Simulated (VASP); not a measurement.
# MgSe (Imm2) in VASP: a series of runs

The runs below take MgSe through single point, with PBEsol.

All numbers are computed with VASP 6.6.1; they aren't measurements. Logs are shortened: lines on timing, memory, paths and dates and some standing lists are left out, and cuts for length are marked.

### 1 The cell of the first run

It takes space group Imm2 (No. 44, orthorhombic). The conventional cell has a = 4.173 Å, b = 4.240 Å, c = 5.996 Å, α = 90.00°, β = 90.00°, γ = 90.00°. Mg (site symmetry mm2) has 4 Se at 2.58 to 2.59 Å within 3.4 Å. Se (site symmetry mm2) has 4 Mg at 2.58 to 2.59 Å within 3.4 Å.

### 2 Single point, PBEsol (strained cell)

Contents of INCAR:

```
PREC = Accurate
ENCUT = 600
EDIFF = 1E-6
ISMEAR = 0
SIGMA = 0.02
LREAL = F
LASPH = T
NELM = 120
ALGO = Normal
ISIF = 2
LWAVE = F
LCHARG = F
GGA = PS
NBANDS = 11
GGA_COMPAT = F
```

Contents of KPOINTS:

```
regular mesh
0
Gamma
  6 6 6
```

Contents of POSCAR:

```
MgSe
1.0
   -0.0237482504      2.9744683661      2.9982166166
    2.9744683661     -0.0237482504      2.9982166166
    2.9507201157      2.9507201157      0.0000000000
Mg Se
1 1
Direct
   -0.0014704063     -0.0014704063      0.0014704063
    0.2514704063      0.2514704063      0.2485295937
```

Potentials or basis: VASP PAW PBE potentials, release 64 (Mg, Se).

Command:

```sh
$ cat potpaw_PBE.64/Mg/POTCAR potpaw_PBE.64/Se/POTCAR > POTCAR
$ mpirun -np 1 vasp_std > vasp.out
```

OUTCAR:

```text
PREC = Accurate
   ENCUT = 600
   EDIFF = 1E-6
   ISMEAR = 0
   LREAL = F
   LASPH = T
   NELM = 120
   ISIF = 2
   GGA = PS

 ion  position               nearest neighbor table
   1  0.999  0.999  0.001-   2 2.58   2 2.58   2 2.59   2 2.59
   2  0.251  0.251  0.249-   1 2.58   1 2.58   1 2.59   1 2.59

  LATTYP: Found a body centered orthorhombic cell.
 ALAT       =     4.1729484064
 B/A-ratio  =     1.0160965795
 C/A-ratio  =     1.4369775634

  Lattice vectors:

 A1 = (   0.0237482504,  -2.9744683661,  -2.9982166166)
 A2 = (  -0.0237482504,   2.9744683661,  -2.9982166166)
 A3 = (   2.9744683661,  -0.0237482504,   2.9982166166)

Analysis of symmetry for initial positions (statically):
=====================================================================
 Subroutine PRICEL returns:
 Original cell was already a primitive cell.

 Routine SETGRP: Setting up the symmetry group for a
 body centered orthorhombic supercell.

 Subroutine GETGRP returns: Found  4 space group operations
 (whereof  4 operations were pure point group operations)
 out of a pool of  8 trial point group operations.

The static configuration has the point symmetry C_2v.

Analysis of symmetry for dynamics (positions and initial velocities):
=====================================================================
 Subroutine PRICEL returns:
 Original cell was already a primitive cell.

 Routine SETGRP: Setting up the symmetry group for a
 body centered orthorhombic supercell.

 Subroutine GETGRP returns: Found  4 space group operations
 (whereof  4 operations were pure point group operations)
 out of a pool of  8 trial point group operations.

The dynamic configuration has the point symmetry C_2v.

 Subroutine INISYM returns: Found  4 space group operations
 (whereof  4 operations are pure point group operations),
 and found     1 'primitive' translations

----------------------------------------------------------------------------------------

                                     Primitive cell

  volume of cell :      53.0498

  direct lattice vectors                    reciprocal lattice vectors
    -0.023748250  2.974468366  2.998216617    -0.166765802  0.166765802  0.166765802
     2.974468366 -0.023748250  2.998216617     0.166765802 -0.166765802  0.166765802
     2.950720116  2.950720116  0.000000000     0.169450161  0.169450161 -0.166765802

  length of vectors
     4.223426206  4.223426206  4.172948406     0.288846843  0.288846843  0.291954701

  position of ions in fractional coordinates (direct lattice)
     0.998529594  0.998529594  0.001470406
     0.251470406  0.251470406  0.248529594

  ion indices of the primitive-cell ions
   primitive index   ion index
                 1           1
                 2           2

----------------------------------------------------------------------------------------

 KPOINTS: regular mesh

Automatic generation of k-mesh.
 Grid dimensions read from file:
 generate k-points for:    6    6    6

 Generating k-lattice:

  Cartesian coordinates                     Fractional coordinates (reciprocal lattice)
    -0.027794300  0.027794300  0.027794300     0.166666667 -0.000000000  0.000000000
     0.027794300 -0.027794300  0.027794300    -0.000000000  0.166666667  0.000000000
     0.028241694  0.028241694 -0.027794300     0.000000000  0.000000000  0.166666667

  Length of vectors
     0.048141140  0.048141140  0.048659117

  Shift w.r.t. Gamma in fractional coordinates (k-lattice)
     0.000000000  0.000000000  0.000000000

 Subroutine IBZKPT returns following result:
 ===========================================

 Found     46 irreducible k-points:

 Following reciprocal coordinates:
            Coordinates               Weight
  0.000000  0.000000  0.000000      1.000000
  0.166667  0.000000  0.000000      4.000000
  0.333333  0.000000  0.000000      4.000000
  0.500000 -0.000000  0.000000      2.000000
  0.166667  0.166667  0.000000      2.000000
  0.333333  0.166667  0.000000      4.000000
[... 16 lines left out ...]
 -0.166667  0.333333  0.166667      4.000000
  0.500000  0.500000  0.166667      4.000000
 [... further k-points ...]
   k-points           NKPTS =     46   k-points in BZ     NKDIM =     46   number of bands    NBANDS=     11
   number of dos      NEDOS =    301   number of ions     NIONS =      2
   total plane-waves  NPLWV =  46656
   dimension x,y,z NGX =    36 NGY =   36 NGZ =   36
   dimension x,y,z NGXF=    72 NGYF=   72 NGZF=   72
   ions per type =               1   1
   NGX,Y,Z   is equivalent  to a cutoff of  14.17, 14.17, 14.34 a.u.
   NGXF,Y,Z  is equivalent  to a cutoff of  28.34, 28.34, 28.68 a.u.
 SYSTEM =  unknown system
   PREC   = accura    normal or accurate (medium, high low for compatibility)
   ISTART =      0    job   : 0-new  1-cont  2-samecut
   ICHARG =      2    charge: 1-file 2-atom 10-const
   ISPIN  =      1    spin polarized calculation?
   LNONCOLLINEAR =      F non collinear calculations
   LSORBIT =      F    spin-orbit coupling
   LASPH  =      T    aspherical Exc in radial PAW
   ENCUT  =  600.0 eV  44.10 Ry    6.64 a.u.   8.44  8.44  8.33*2*pi/ulx,y,z
   NELM   =    120;   NELMIN=  2; NELMDL= -5     # of ELM steps
   EDIFF  = 0.1E-05   stopping-criterion for ELM
   LREAL  =      F    real-space projection
   EDIFFG = 0.1E-04   stopping-criterion for IOM
   NSW    =      0    number of steps for IOM
   IBRION =     -1    ionic relax: 0-MD 1-quasi-New 2-CG
   NFREE  =      0    steps in history (QN), initial steepest desc. (CG)
   ISIF   =      2    stress and relaxation
   ISYM   =      2    0-nonsym 1-usesym 2-fastsym
   POTIM  = 0.5000    time-step for ionic-motion
   TEBEG  =    0.0;   TEEND  =   0.0 temperature during run
   PSTRESS=    0.0 pullay stress
   NELECT =       8.0000    total number of electrons
   NUPDOWN=      -1.0000    fix difference up-down
   EMIN   =  10.00;   EMAX   =-10.00  energy-range for DOS
   EFERMI =   0.00;   METHOD = LEGACY
   ISMEAR =     0;   SIGMA  =   0.02  broadening in eV -4-tet -1-fermi 0-gaus
   EFERMI_NEDOS =   21; number of points for ismear=-14 and -15
   IALGO  =     38    algorithm
   IMIX   =      4    mixing-type and parameters
     AMIX     =   0.40;   BMIX     =  1.00
     AMIX_MAG =   1.60;   BMIX_MAG =  1.00
  volume/ion in A,a.u.               =      26.52       179.00
  Fermi-wavevector in a.u.,A,eV,Ry     =   0.871385  1.646679 10.331068  0.759312
  Thomas-Fermi vector in A             =   1.990485
   LORBIT       =      0    0 simple, 1 ext, 2 COOP (PROOUT), +10 PAW based schemes
   GGA     = PS    functional components
   LHFCALC =     F    Hartree Fock is set to
   AEXX    =    0.0000 exact exchange contribution
   IVDW    =     0    specifies the selected vdW correction
   LEPSILON=     F    determine dielectric tensor
   LRPA    =     F    only Hartree local field effects (RPA)
 non-spin polarized calculation
 Gauss-broadening in eV      SIGMA  =   0.02
  energy-cutoff  :      600.00
  volume of cell :       53.05
 maximum number of plane-waves:      1799
 NGX is ok and might be reduce to    36
   NGX = 17   NGY = 17   NGZ = 17

 number of electron       8.0000000 magnetization

 Free energy of the ion-electron system (eV)
  ---------------------------------------------------
  ext. energy  EPLUGINS =         0.00000000
  ---------------------------------------------------
  free energy    TOTEN  =        -8.00237750 eV

  energy without entropy =       -8.00237750  energy(sigma->0) =       -8.00237750

 E-fermi :   0.6833     XC(G=0):  -8.3201

 val. band max:        0.5867066754   @ k =   0.0000   0.0000   0.0000
 cond. band min:       2.9907517206   @ k =   0.0000   0.0000   0.0000
 fundamental gap:      2.4040450452
 Fermi energy:         0.6833356205

 k-point     1 :       0.0000    0.0000    0.0000
  band No.  band energies     occupation
      1     -11.0653      2.00000
      2       0.4907      2.00000
      3       0.5150      2.00000
      4       0.5867      2.00000
      5       2.9908      0.00000
      6       7.4675      0.00000
      7       7.5638      0.00000
      8       7.6647      0.00000
      9      10.6854      0.00000
     10      10.8231      0.00000
     11      12.0060      0.00000

 k-point     2 :       0.1667    0.0000    0.0000
  band No.  band energies     occupation
      1     -10.9433      2.00000
      2      -0.6921      2.00000
      3       0.4083      2.00000
      4       0.4890      2.00000
      5       4.0976      0.00000
      6       7.3080      0.00000
      7       7.7815      0.00000
      8       7.9120      0.00000
      9       9.9858      0.00000
     10      10.1308      0.00000
     11      11.7310      0.00000

 k-point     3 :       0.3333    0.0000    0.0000
  band No.  band energies     occupation
      1     -10.6753      2.00000
      2      -2.1251      2.00000
      3       0.2311      2.00000
      4       0.3130      2.00000
      5       4.7048      0.00000
      6       7.5928      0.00000
      7       7.7336      0.00000
      8       8.0287      0.00000
      9      10.8224      0.00000
     10      10.9595      0.00000
     11      11.1000      0.00000
[... 267 lines left out ...]
 k-point    23 :      -0.1667    0.3333    0.1667
  band No.  band energies     occupation
      1     -10.4890      2.00000
      2      -2.0443      2.00000
      3      -0.8914      2.00000
      4      -0.1931      2.00000
      5       5.6292      0.00000
      6       6.7074      0.00000
      7       7.3222      0.00000
      8       9.6123      0.00000
      9      10.3316      0.00000
     10      12.5619      0.00000
     11      14.0376      0.00000

 k-point    24 :       0.5000    0.5000    0.1667
  band No.  band energies     occupation
      1     -10.3878      2.00000
      2      -2.2240      2.00000
      3      -0.8755      2.00000
      4      -0.4563      2.00000
      5       4.4695      0.00000
      6       6.2394      0.00000
      7       9.1266      0.00000
      8      10.0563      0.00000
      9      11.2267      0.00000
     10      13.3235      0.00000
     11      14.1513      0.00000

 [... further k-points ...]

------------------------ aborting loop because EDIFF is reached ----------------------------------------

  FORCE on cell =-STRESS in cart. coord.  units (eV):
  Direction    XX          YY          ZZ          XY          YZ          ZX
  --------------------------------------------------------------------------------------
  -------------------------------------------------------------------------------------
  Total       -0.1989100     -0.1989100     -0.2485510      0.1228733      0.0000000      0.0000000
  in kB       -6.0073547     -6.0073547     -7.5065793      3.7109417      0.0000000      0.0000000
  external PRESSURE =      -6.5070962 kB  Pullay stress =       0.0000000 kB

 VOLUME and BASIS-vectors are now :
 -----------------------------------------------------------------------------
  energy-cutoff  :      600.00
  volume of cell :       53.05
      direct lattice vectors                 reciprocal lattice vectors
    -0.023748250  2.974468366  2.998216617    -0.166765802  0.166765802  0.166765802
     2.974468366 -0.023748250  2.998216617     0.166765802 -0.166765802  0.166765802
     2.950720116  2.950720116  0.000000000     0.169450161  0.169450161 -0.166765802

 POSITION                                       TOTAL-FORCE (eV/Angst)
 -----------------------------------------------------------------------------------
      2.95072      2.95072      5.98762        -0.000000     -0.000000     -0.000973
      1.47536      1.47536      1.50793         0.000000      0.000000      0.000973
 -----------------------------------------------------------------------------------
    total drift:                               -0.000000     -0.000000     -0.000040

  FREE ENERGIE OF THE ION-ELECTRON SYSTEM (eV)
  ---------------------------------------------------
  free  energy   TOTEN  =        -8.0023775038 eV

  energy  without entropy=       -8.0023775038  energy(sigma->0) =       -8.00237750
```

It took 34 s on 1 thread of AMD EPYC 7R43 (Zen 3), shared host; peak memory 0.19 GiB.

What came out:

```yaml
Free_energy: -8.0024 eV
Pressure: -0.7 GPa
Band_gap_on_the_k_mesh: 2.40 eV
```

Caveat: the cell differs from its parent crystal (strained cell); the PAW data sets were made with another functional, which shifts forces and pressure a little.

### 3 Single point, PBEsol (strained cell)

Contents of INCAR:

```
SYSTEM = MgSe
ALGO = Normal
EDIFF = 1E-6
ENCUT = 600
GGA = PS
GGA_COMPAT = .FALSE.
ISIF = 2
ISMEAR = 0
LASPH = .TRUE.
LCHARG = .FALSE.
LREAL = .FALSE.
LWAVE = .FALSE.
NBANDS = 11
NELM = 120
PREC = Accurate
SIGMA = 0.02
```

Contents of KPOINTS:

```
k-points
0
G
  6 6 6
  0 0 0
```

Contents of POSCAR:

```
MgSe
1.0
   -0.0260167476      2.9721998690      2.9982166166
    2.9721998690     -0.0260167476      2.9982166166
    2.9461831214      2.9461831214      0.0000000000
Mg Se
1 1
Direct
   -0.0016305388     -0.0016305388      0.0016305388
    0.2516305388      0.2516305388      0.2483694612
```

Potentials or basis: VASP PAW PBE potentials, release 64 (Mg, Se).

Command:

```sh
$ cat potpaw_PBE.64/Mg/POTCAR potpaw_PBE.64/Se/POTCAR > POTCAR
$ mpirun -np 1 vasp_std > vasp.out
```

Run time: 35 s. Hardware: 1 thread of AMD EPYC 7R43 (Zen 3), shared host; peak memory 0.19 GiB.

The run converged. Its results:

```yaml
Free_energy: -8.0025 eV
Pressure: -0.6 GPa
Band_gap_on_the_k_mesh: 2.40 eV
```

Stress tensor (GPa, compression positive):
```
-0.53  0.40  0.00
 0.40 -0.53  0.00
 0.00  0.00 -0.69
```

Levels at points of the mesh, in eV from the valence-band top:
```tsv
k point	band 2	band 3	band 4	band 5	band 6	band 7
(0.00, 0.00, 0.00)	-0.11	-0.08	0.00	2.40	6.87	6.98
(0.50, 0.00, 0.00)	-3.30	-0.44	-0.35	4.08	6.75	6.91
(0.50, 0.50, 0.00)	-3.03	-1.22	-1.07	3.24	4.79	10.40
(0.00, 0.00, 0.50)	-3.26	-0.46	-0.46	4.00	6.73	6.74
(0.50, 0.00, 0.50)	-2.99	-1.19	-1.18	3.23	4.72	10.46
```

Caveat: the cell differs from its parent crystal (strained cell); the PAW data sets were made with another functional, which shifts forces and pressure a little.
